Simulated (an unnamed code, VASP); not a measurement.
**Ti in VASP and in the unnamed code**

Contents of POSCAR:

```
Ti
1.0
    4.6822222489      0.0000000000      0.0000000000
   -2.3411111244      4.0549234137      0.0000000000
    0.0000000000      0.0000000000      2.8245629368
Ti
3
Direct
    0.0000000000      0.0000000000      0.0000000000
    0.3333333333      0.6666666667      0.5000000000
    0.6666666667      0.3333333333      0.5000000000
```

Contents of INCAR.step1:

```
PREC = Accurate ; ENCUT = 520
ISMEAR = 0 ; SIGMA = 0.15
LREAL = False ; LASPH = True
NELM = 100 ; NBANDS = 25
GGA = PE ; ALGO = Normal
EDIFF = 1E-4 ; LWAVE = True
LCHARG = False
```

The input INCAR.step2:

```
PREC = Accurate ; ENCUT = 520
EDIFF = 1E-6 ; ISMEAR = 0
SIGMA = 0.15 ; LREAL = False
LASPH = True ; NELM = 100
ALGO = Normal ; ISIF = 2
LWAVE = False ; LCHARG = False
METAGGA = R2SCAN ; LMIXTAU = True
NBANDS = 25 ; ISTART = 1
```

The input KPOINTS:

```
regular mesh
0
Gamma
  12 12 16
```

Input for the unnamed code:

```yaml
crystal:
  lattice:
    - [4.6822222489, 0.0, 0.0]
    - [-2.3411111244, 4.0549234137, 0.0]
    - [0.0, 0.0, 2.8245629368]
  atoms:
    - { symbol: Ti, position: [0.0, 0.0, 0.0] }
    - { symbol: Ti, position: [0.3333333333, 0.6666666667, 0.5] }
    - { symbol: Ti, position: [0.6666666667, 0.3333333333, 0.5] }
basis:
  ecutwfc: 500
kpoints:
  mp_grid: { grid: [12, 12, 16] }
hamiltonian:
  xc: r2scan
scf:
  occupations: { method: gaussian, width: 0.15 }
output:
  forces: true
  stress: true
  eigenvalues: true
```

Change from the starting cell: strain +0.025 along x and y, +0.000 along z, atoms carried along.

Alike in both runs: task single point; functional r2SCAN; k mesh 12 × 12 × 16; occupations gaussian, width 0.15 eV; no spin polarisation.

|  | VASP | unnamed code |
| --- | --- | --- |
| version | VASP 6.6.1 | unnamed code |
| potentials or method | VASP PAW PBE potentials, release 64 (Ti_sv) | scalar-relativistic, plane waves, PAW |
| plane-wave cutoff (eV) | 520 | 500 |
| valence electrons in the cell | 36 | 36 |

VASP gave:

```
gap on the k mesh at the Fermi level (eV)                     : none
pressure (GPa)                                                : -4.9
traceless stress, the component that is largest in VASP (GPa) : 3.02
```

Question: Which values does the unnamed code return?

Answer: gap on the k mesh at the Fermi level (eV): none; pressure (GPa): -5.2; traceless stress, the component that is largest in VASP (GPa): 3.04.

VASP's potentials were made for PBE, not for r2SCAN. A gap of «none» marks a metal or a gap that the smearing closes. The functional is the same, so the differences come from potentials, cutoffs and numerics.

Time and hardware:

|  | VASP | unnamed code |
| --- | --- | --- |
| wall time | not given | 6 s |
| run on | 1 core | 2 threads |
| processor | virtual AMD Turin | virtual AMD Turin (Zen 5) |
| launch command | `mpirun -np 1 vasp_std > vasp.out` | `dft run input.yaml --threads 2 --pin off --max-ram 5120MiB --backend cpu --events-out ev --progress --plain --runs-dir out` |

Each run was timed once on a host shared with other jobs, which can slow it. A time includes anything else that the run computed. The unnamed code was a development build.
